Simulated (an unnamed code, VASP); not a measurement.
**One calculation of EuSiHF, two programs**

```
CELL_PARAMETERS angstrom
3.99575 -0.01803 0.00694
-0.01803 3.95771 0.01627
0.01519 0.03561 8.76007
ATOMIC_POSITIONS crystal
Si 0.02362 0.48775 0.32921
Si 0.48198 0.96903 0.67071
Eu 0.51866 0.01267 0.11408
Eu 0.01555 0.54916 0.85743
H 0.01814 0.96395 0.49418
H 0.53726 0.56702 0.49858
F 0.48494 0.47068 0.02304
F 0.99870 0.00561 0.01611
```

Alike in both runs: task single point; functional PBE; k mesh 5 × 5 × 2; occupations fermi-dirac, width 0.0524 eV; collinear spin.

|  | VASP | unnamed code |
| --- | --- | --- |
| version | VASP 6.6.1 | unnamed code |
| potentials or method | VASP PAW PBE potentials, release 64 (Si, Eu, H, F) | PAW plane waves |
| plane-wave cutoff (eV) | 520 | 420 |
| valence electrons in the cell | 58 | 58 |

The unnamed code gave:

- pressure (GPa): 6.9
- traceless stress, the component that is largest in VASP (GPa): -4.55
- rms of the force components (eV/Å): 1.780
- net moment per atom (μB): 0.12
- size of the moment on the site where the two differ most (μB): 6.14

Q: Estimate VASP's values.

A: Pressure (GPa): 6.9; traceless stress, the component that is largest in VASP (GPa): -4.62; rms of the force components (eV/Å): 1.815; net moment per atom (μB): 0.12; size of the moment on the site where the two differ most (μB): 6.41.

Site moments also hang on the region over which each program counts them. Atom by atom the forces differ by 0.040 eV/Å (rms over components). With one functional, cell and mesh, what is left measures potentials, basis and numerics.

Neither program's run includes spin-orbit coupling.
